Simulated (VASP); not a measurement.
# SiO2 (I-42d) in VASP: a series of runs

SiO2 is run at these levels: r2SCAN; tasks: single point.

Program: VASP 6.6.1. These are calculated values, not measurements. Logs are shortened: lines on timing, memory, paths and dates and some standing lists are left out, and cuts for length are marked.

## 1. The cell of the first run

Symmetry: I-42d, No. 122, tetragonal system. The conventional cell has a = 4.652 Å, b = 4.652 Å, c = 7.276 Å, α = 90.00°, β = 90.00°, γ = 90.00°. Within 2.1 Å of Si (site symmetry -4) lie 4 O at 1.61 Å. Within 2.1 Å of O (site symmetry 2) lie 2 Si at 1.61 Å.

## 2. Single point, r2SCAN (13.12 Å³/atom)

Contents of POSCAR:

```
SiO2
1.0
   -2.3260324043      2.3260324043      3.6377589187
    2.3260324043     -2.3260324043      3.6377589187
    2.3260324043      2.3260324043     -3.6377589187
Si O
2 4
Direct
    0.0000000000      0.0000000000      0.0000000000
    0.7500000000      0.2500000000      0.5000000000
    1.0136842890      0.6250000000      0.8886842890
    0.3750000000      0.2636842890      0.3886842890
    0.7363157110      0.1250000000      0.1113157110
    0.8750000000     -0.0136842890      0.6113157110
```

Contents of INCAR.step1:

```
ALGO     = Normal         # electronic algorithm
EDIFF    = 1E-4           # SCF threshold, eV
ENCUT    = 520            # plane-wave cutoff, eV
GGA      = PE             # functional
ISMEAR   = 0              # smearing method
LASPH    = True           # aspherical terms in the spheres
LCHARG   = False          # write CHGCAR
LREAL    = False          # projectors in reciprocal space
LWAVE    = True           # write WAVECAR
NBANDS   = 25             # bands
NELM     = 100            # most SCF steps
PREC     = Accurate       # precision mode
SIGMA    = 0.02           # smearing width, eV
```

Contents of INCAR.step2:

```
ALGO     = Normal         # electronic algorithm
EDIFF    = 1E-7           # SCF threshold, eV
ENCUT    = 520            # plane-wave cutoff, eV
ISIF     = 2              # what is computed and relaxed
ISMEAR   = 0              # smearing method
ISTART   = 1            
LASPH    = True           # aspherical terms in the spheres
LCHARG   = False          # write CHGCAR
LMIXTAU  = True         
LREAL    = False          # projectors in reciprocal space
LWAVE    = False          # write WAVECAR
METAGGA  = R2SCAN         # meta-GGA
NBANDS   = 25             # bands
NELM     = 100            # most SCF steps
PREC     = Accurate       # precision mode
SIGMA    = 0.02           # smearing width, eV
```

Contents of KPOINTS:

```
k-points
0
Gamma
  8 8 8
```

Potentials or basis: VASP PAW PBE potentials, release 64 (Si, O).

Started as:

```
$ cat potpaw_PBE.64/Si/POTCAR potpaw_PBE.64/O/POTCAR > POTCAR
$ cp INCAR.step1 INCAR
$ mpirun -np 1 vasp_std > vasp.out
$ cp INCAR.step2 INCAR
$ mpirun -np 1 vasp_std > vasp.out
```

OUTCAR:

```text
EDIFF = 1E-7
   ENCUT = 520
   ISIF = 2
   ISMEAR = 0
   ISTART = 1
   LASPH = True
   LREAL = False
   METAGGA = R2SCAN
   NELM = 100
   PREC = Accurate

 ion  position               nearest neighbor table
   1  0.000  0.000  0.000-   5 1.61   4 1.61   3 1.61   6 1.61   2 2.95   2 2.95   2 2.95   2 2.95

   2  0.750  0.250  0.500-   6 1.61   4 1.61   5 1.61   3 1.61   1 2.95   1 2.95   1 2.95   1 2.95

   3  0.014  0.625  0.889-   1 1.61   2 1.61
   4  0.375  0.264  0.389-   1 1.61   2 1.61
   5  0.736  0.125  0.111-   1 1.61   2 1.61
   6  0.875  0.986  0.611-   2 1.61   1 1.61

  LATTYP: Found a body centered tetragonal cell.
 ALAT       =     4.6520648086
 C/A-ratio  =     1.5639330355

  Lattice vectors:

 A1 = (  -2.3260324043,   2.3260324043,   3.6377589187)
 A2 = (   2.3260324043,  -2.3260324043,   3.6377589187)
 A3 = (   2.3260324043,   2.3260324043,  -3.6377589187)

Analysis of symmetry for initial positions (statically):
=====================================================================
 Subroutine PRICEL returns:
 Original cell was already a primitive cell.

 Routine SETGRP: Setting up the symmetry group for a
 body centered tetragonal supercell.

 Subroutine GETGRP returns: Found  8 space group operations
 (whereof  4 operations were pure point group operations)
 out of a pool of 16 trial point group operations.

The static configuration has the point symmetry S_4 .
 The point group associated with its full space group is D_2d.

Analysis of symmetry for dynamics (positions and initial velocities):
=====================================================================
 Subroutine PRICEL returns:
 Original cell was already a primitive cell.

 Routine SETGRP: Setting up the symmetry group for a
 body centered tetragonal supercell.

 Subroutine GETGRP returns: Found  8 space group operations
 (whereof  4 operations were pure point group operations)
 out of a pool of 16 trial point group operations.

The dynamic configuration has the point symmetry S_4 .
 The point group associated with its full space group is D_2d.

 Subroutine INISYM returns: Found  8 space group operations
 (whereof  4 operations are pure point group operations),
 and found     1 'primitive' translations

----------------------------------------------------------------------------------------

                                     Primitive cell

  volume of cell :      78.7273

  direct lattice vectors                    reciprocal lattice vectors
    -2.326032404  2.326032404  3.637758919     0.000000000  0.214958312  0.137447261
     2.326032404 -2.326032404  3.637758919     0.214958312  0.000000000  0.137447261
     2.326032404  2.326032404 -3.637758919     0.214958312  0.214958312  0.000000000

  length of vectors
     4.904502364  4.904502364  4.904502364     0.255144715  0.255144715  0.303996961

  position of ions in fractional coordinates (direct lattice)
     0.000000000  0.000000000  0.000000000
     0.750000000  0.250000000  0.500000000
     0.013684289  0.625000000  0.888684289
     0.375000000  0.263684289  0.388684289
     0.736315711  0.125000000  0.111315711
     0.875000000  0.986315711  0.611315711

  ion indices of the primitive-cell ions
   primitive index   ion index
                 1           1
                 2           2
                 3           3
                 4           4
                 5           5
                 6           6

----------------------------------------------------------------------------------------

 KPOINTS: k-points

Automatic generation of k-mesh.
 Grid dimensions read from file:
 generate k-points for:    8    8    8

 Generating k-lattice:

  Cartesian coordinates                     Fractional coordinates (reciprocal lattice)
     0.000000000  0.026869789  0.017180908     0.125000000  0.000000000  0.000000000
     0.026869789  0.000000000  0.017180908     0.000000000  0.125000000  0.000000000
     0.026869789  0.026869789  0.000000000     0.000000000  0.000000000  0.125000000

  Length of vectors
[... 45 lines left out ...]
  volume of cell :       78.73
 maximum number of plane-waves:      2142
   NGX = 19   NGY = 19   NGZ = 19

 number of electron      32.0000023 magnetization

 Free energy of the ion-electron system (eV)
  ---------------------------------------------------
  ext. energy  EPLUGINS =         0.00000000
  ---------------------------------------------------
  free energy    TOTEN  =       -59.45337672 eV

  energy without entropy =      -59.45337672  energy(sigma->0) =      -59.45337672

 E-fermi :  -0.1078     XC(G=0):  -9.3955

 val. band max:       -0.2102179824   @ k =   0.0000   0.0000   0.0000
 cond. band min:       6.8471489497   @ k =   0.0000   0.0000   0.0000
 fundamental gap:      7.0573669321
 Fermi energy:        -0.1077869851

 k-point     1 :       0.0000    0.0000    0.0000
  band No.  band energies     occupation
      1     -20.3423      2.00000
      2     -18.1597      2.00000
      3     -18.1597      2.00000
      4     -18.0848      2.00000
      5      -8.7860      2.00000
      6      -5.4800      2.00000
[... 17 lines left out ...]
     24      14.8466      0.00000
     25      14.9993      0.00000

 k-point     2 :       0.1250    0.0000   -0.0000
  band No.  band energies     occupation
      1     -20.2888      2.00000
      2     -18.2258      2.00000
      3     -18.1655      2.00000
      4     -18.1039      2.00000
      5      -8.6829      2.00000
      6      -5.5146      2.00000
[... 17 lines left out ...]
     24      14.6688      0.00000
     25      15.1449      0.00000

 k-point     3 :       0.2500    0.0000   -0.0000
  band No.  band energies     occupation
      1     -20.1403      2.00000
      2     -18.4329      2.00000
      3     -18.1764      2.00000
      4     -18.1235      2.00000
      5      -8.4127      2.00000
      6      -5.6451      2.00000
[... 552 lines left out ...]
 k-point    23 :       0.2500    0.1250    0.1250
  band No.  band energies     occupation
      1     -19.8096      2.00000
      2     -18.8291      2.00000
      3     -18.2053      2.00000
      4     -18.1586      2.00000
      5      -7.8782      2.00000
      6      -6.2301      2.00000
[... 17 lines left out ...]
     24      14.2062      0.00000
     25      14.9654      0.00000

 k-point    24 :       0.3750    0.1250    0.1250
  band No.  band energies     occupation
      1     -19.6942      2.00000
      2     -18.9610      2.00000
      3     -18.2071      2.00000
      4     -18.1682      2.00000
      5      -7.7101      2.00000
      6      -6.3534      2.00000
[... 17 lines left out ...]
     24      14.3531      0.00000
     25      15.1153      0.00000

 [... further k-points ...]

------------------------ aborting loop because EDIFF is reached ----------------------------------------

  FORCE on cell =-STRESS in cart. coord.  units (eV):
  Direction    XX          YY          ZZ          XY          YZ          ZX
  --------------------------------------------------------------------------------------
  -------------------------------------------------------------------------------------
  Total        1.8647342      1.8647342      1.8920658      0.0000000      0.0000000      0.0000000
  in kB       37.9491536     37.9491536     38.5053789      0.0000000      0.0000000      0.0000000
  external PRESSURE =      38.1345621 kB  Pullay stress =       0.0000000 kB

 VOLUME and BASIS-vectors are now :
 -----------------------------------------------------------------------------
  energy-cutoff  :      520.00
  volume of cell :       78.73
      direct lattice vectors                 reciprocal lattice vectors
    -2.326032404  2.326032404  3.637758919     0.000000000  0.214958312  0.137447261
     2.326032404 -2.326032404  3.637758919     0.214958312  0.000000000  0.137447261
     2.326032404  2.326032404 -3.637758919     0.214958312  0.214958312  0.000000000

 POSITION                                       TOTAL-FORCE (eV/Angst)
 -----------------------------------------------------------------------------------
      0.00000      0.00000      0.00000         0.000000      0.000000     -0.000000
     -0.00000      2.32603      1.81888         0.000000     -0.000000     -0.000000
      3.48905      0.64517     -0.90944         0.000000      0.009350      0.000000
      0.64517      1.16302      0.90944         0.009350      0.000000      0.000000
     -1.16302      1.68086      2.72832         0.000000     -0.009350      0.000000
      1.68086      1.16302      4.54720        -0.009350      0.000000      0.000000
 -----------------------------------------------------------------------------------
    total drift:                                0.000036      0.000036      0.000016

  FREE ENERGIE OF THE ION-ELECTRON SYSTEM (eV)
  ---------------------------------------------------
  free  energy   TOTEN  =       -59.4533767187 eV

  energy  without entropy=      -59.4533767187  energy(sigma->0) =      -59.45337672
```

It took 4.4 min on 1 thread of Intel Xeon Platinum 8488C (Sapphire Rapids), shared host; peak memory 0.25 GiB.

What came out:

```yaml
Free_energy: -59.4534 eV
Pressure: 3.8 GPa
Largest_force: 0.009 eV/Å
Band_gap_on_the_k_mesh: 7.06 eV
```

Forces on the atoms (eV/Å):
```
Si   0.000  0.000  0.000
Si   0.000  0.000  0.000
O    0.000  0.009  0.000
O    0.009  0.000  0.000
O    0.000 -0.009  0.000
O   -0.009  0.000  0.000
```

Levels at points of the mesh, in eV from the valence-band top:
```
           k point  band 12  band 13  band 14  band 15  band 16  band 17  band 18  band 19  band 20  band 21
(0.00, 0.00, 0.00)    -1.21    -1.16    -1.14     0.00     0.00     7.06     9.58    12.63    12.63    13.36
(0.50, 0.00, 0.00)    -1.34    -1.16    -0.61    -0.21    -0.11     9.69    10.41    11.18    11.41    12.66
(0.50, 0.50, 0.00)    -1.80    -0.60    -0.60    -0.14    -0.14    10.79    10.79    11.57    11.57    12.41
(0.50, 0.50, 0.50)    -1.81    -1.50    -1.50    -0.02    -0.02    10.19    10.19    10.48    10.48    13.97
```

Caveat: the cell stands under pressure; the PAW data sets were made with another functional, which shifts forces and pressure a little.

(Continued in part 2 of 2.)
